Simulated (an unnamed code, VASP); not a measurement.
**Two plane-wave programs on SnS2**

The input INCAR:

```
PREC     = Accurate       # precision mode
ENCUT    = 400            # plane-wave cutoff, eV
EDIFF    = 1E-6           # SCF threshold, eV
ISMEAR   = 0              # smearing method
SIGMA    = 0.02           # smearing width, eV
LREAL    = F              # projectors in reciprocal space
LASPH    = T              # aspherical terms in the spheres
NELM     = 120            # most SCF steps
ALGO     = Normal         # electronic algorithm
ISIF     = 2              # what is computed and relaxed
LWAVE    = F              # write WAVECAR
LCHARG   = T              # write CHGCAR
LDIPOL   = T            
IDIPOL   = 3            
DIPOL    = 0.5 0.5 0.500
GGA      = PE             # functional
IVDW     = 12             # dispersion correction
LELF     = T              # ELF
LVHAR    = T            
LVACPOTAV= T            
NBANDS   = 20             # bands
GGA_COMPAT= F            
NELMDL   = -8
```

KPOINTS

```
Automatic mesh
0
Gamma
  9 9 1
```

File POSCAR:

```
SnS2
1.0
    3.5180000000      0.0000000000      0.0000000000
   -1.7590000000      3.0466773705      0.0000000000
    0.0000000000      0.0000000000     31.9155374534
S Sn
2 1
Direct
    0.0000000000      0.0000000000      0.4498820350
    0.6666666667      0.3333333333      0.5501466790
    0.3333333333      0.6666666667      0.5000147314
```

Input for the unnamed code:

```yaml
crystal:
  lattice:
    - [3.518, 0.0, 0.0]
    - [-1.759, 3.0466773705, 0.0]
    - [0.0, 0.0, 31.9155374534]
  atoms:
    - { symbol: S, position: [0.0, 0.0, 0.449882035] }
    - { symbol: Sn, position: [0.3333333333, 0.6666666667, 0.5000147314] }
    - { symbol: S, position: [0.6666666667, 0.3333333333, 0.550146679] }
  periodic: [true, true, false]
basis:
  ecutwfc: 420
kpoints:
  mp_grid: { grid: [9, 9, 1] }
hamiltonian:
  xc: pbe
  dispersion: d3bj
scf:
  occupations: { method: gaussian, width: 0.02 }
output:
  forces: true
  stress: true
  eigenvalues: true
```

Alike in both runs: task single point; functional PBE; dispersion D3(BJ); k mesh 9 × 9 × 1; occupations gaussian, width 0.02 eV; no spin polarisation.

```csv
,VASP,unnamed code
version,VASP 6.6.1,unnamed code
potentials or method,"VASP PAW PBE potentials, release 64 (S, Sn_d), cutoff 400 eV","scalar-relativistic, plane waves, PAW"
valence electrons in the cell,26,26
```

The unnamed code gave:

| Quantity | Value |
| --- | --- |
| gap on the k mesh at the Fermi level (eV) | 1.22 |
| least direct gap on the mesh (eV) | 1.68 |
| rms of the force components (eV/Å) | 0.365 |

Problem. Which values does VASP return?

Solution. gap on the k mesh at the Fermi level (eV): 1.22; least direct gap on the mesh (eV): 1.68; rms of the force components (eV/Å): 0.369.

The unnamed code's warnings: structure snapped to symmetry.

How long it took:

- unnamed code: 4.8 s of wall time on 1 thread of an Intel Xeon Platinum 8488C (Sapphire Rapids), started by `dft run input.yaml --threads 1 --pin off --max-ram 3072MiB --backend cpu --events-out ev --progress --plain --runs-dir out`.

Each time is that of a single run on a host shared with other jobs, which can slow it. A run may also have computed things that aren't shown. The unnamed code was a development build. These times show the scale of the cost.
